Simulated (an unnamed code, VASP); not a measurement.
**Te2Mo: VASP beside the unnamed code**

```xyz
6
Lattice="6.3192 0.0000 0.0055 0.0000 3.3739 0.0000 -0.0541 0.0000 36.1726" Properties=species:S:1:pos:R:3 pbc="T T T"
Te    0.4590    2.5304   16.0307
Te    5.8062    0.8435   20.1474
Te    3.5631    0.8435   16.6075
Te    2.7021    2.5304   19.5707
Mo    5.1400    2.5304   18.1761
Mo    1.1251    0.8435   18.0020
```

Alike in both runs: functional PBEsol; k mesh 6 × 10 × 1; occupations fermi-dirac, width 0.15 eV; no spin polarisation.

The unnamed code relaxed the structure, and its values are those at the end. VASP's run is a single point on that final structure, the one shown.

```csv
,VASP,unnamed code
version,VASP 6.6.1,unnamed code
potentials or method,"VASP PAW PBE potentials, release 64 (Te, Mo_sv)","scalar-relativistic, plane waves, PAW"
plane-wave cutoff (eV),500,420
valence electrons in the cell,52,92
```

```tsv
	VASP	unnamed code	unnamed code less VASP
gap on the k mesh at the Fermi level (eV)	none	none	-
rms of the force components (eV/Å)	0.012	0.000	-0.0117
```

VASP's potentials were made for PBE, not for PBEsol. A gap of «none» marks a metal or a gap that the smearing closes. VASP's potentials hold 52 valence electrons a cell and the unnamed code's 92, so a difference there can come from the potentials and not from the codes.

Neither program's run includes spin-orbit coupling.

Cost of the runs:

- unnamed code: 153 s of wall time on 2 threads of an Intel Xeon 6975P-C (Granite Rapids), started by `dft run input.yaml --threads 2 --pin off --max-ram 7168MiB --backend cpu --events-out ev --progress --plain --runs-dir out`.

Each time is that of a single run on a shared host, so it is rough. The unnamed code's time covers its whole relaxation, of 5 steps. The unnamed code was a development build. These times show the scale of the cost.
